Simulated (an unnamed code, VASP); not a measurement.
**La: VASP beside the unnamed code**

File INCAR:

```
PREC = Accurate
ENCUT = 520
EDIFF = 1E-7
ISMEAR = -1
SIGMA = 0.1
LREAL = False
LASPH = True
NELM = 80
ALGO = Normal
ISIF = 2
LWAVE = False
LCHARG = True
GGA = RP
LELF = True
LVHAR = True
NBANDS = 12
```

Contents of KPOINTS:

```
Automatic mesh
0
Gamma
  12 12 12
```

The input POSCAR:

```
La
1.0
   -2.2359389439      2.2359389439      2.2359389439
    2.2359389439     -2.2359389439      2.2359389439
    2.2359389439      2.2359389439     -2.2359389439
La
1
Direct
    0.0000000000      0.0000000000      0.0000000000
```

Input for the unnamed code:

```yaml
crystal:
  lattice:
    - [-2.2359389439, 2.2359389439, 2.2359389439]
    - [2.2359389439, -2.2359389439, 2.2359389439]
    - [2.2359389439, 2.2359389439, -2.2359389439]
  atoms:
    - { symbol: La, position: [0.0, 0.0, 0.0] }
hamiltonian:
  xc: rpbe
  pseudopotentials:
    kind: paw
    paw:
      La: "pseudopotentials/La.paw"
basis:
  ecutwfc: 420
  fft_grid_basis: typed
kpoints:
  mp_grid: { grid: [12, 12, 12], shift: [0, 0, 0] }
magnetization:
  spin_polarized: false
scf:
  occupations: { method: fermi_dirac, width: 0.1 }
  lower_state_search: "off"
output:
  stress: true
```

Alike in both runs: task single point; functional RPBE; k mesh 12 × 12 × 12; occupations fermi-dirac, width 0.1 eV; no spin polarisation.

|  | VASP | unnamed code |
| --- | --- | --- |
| version | VASP 6.6.1 | unnamed code |
| potentials or method | VASP PAW PBE potentials, release 64 (La) | plane waves (420 eV) with PAW, scalar-relativistic |
| plane-wave cutoff (eV) | 520 | 420 |
| valence electrons in the cell | 11 | 11 |

```csv
,VASP,unnamed code,unnamed code less VASP
pressure (GPa),-2.3,-2.3,0.00
```

VASP's potentials were made for PBE, not for RPBE.

Spin-orbit coupling is off throughout.

Run times:

- unnamed code: 1.1 s of wall time on 2 threads of an Arm Neoverse V1.

Each time is that of a single run on a host shared with other jobs, which can slow it. A time includes anything else that the run computed. The unnamed code was a development build.
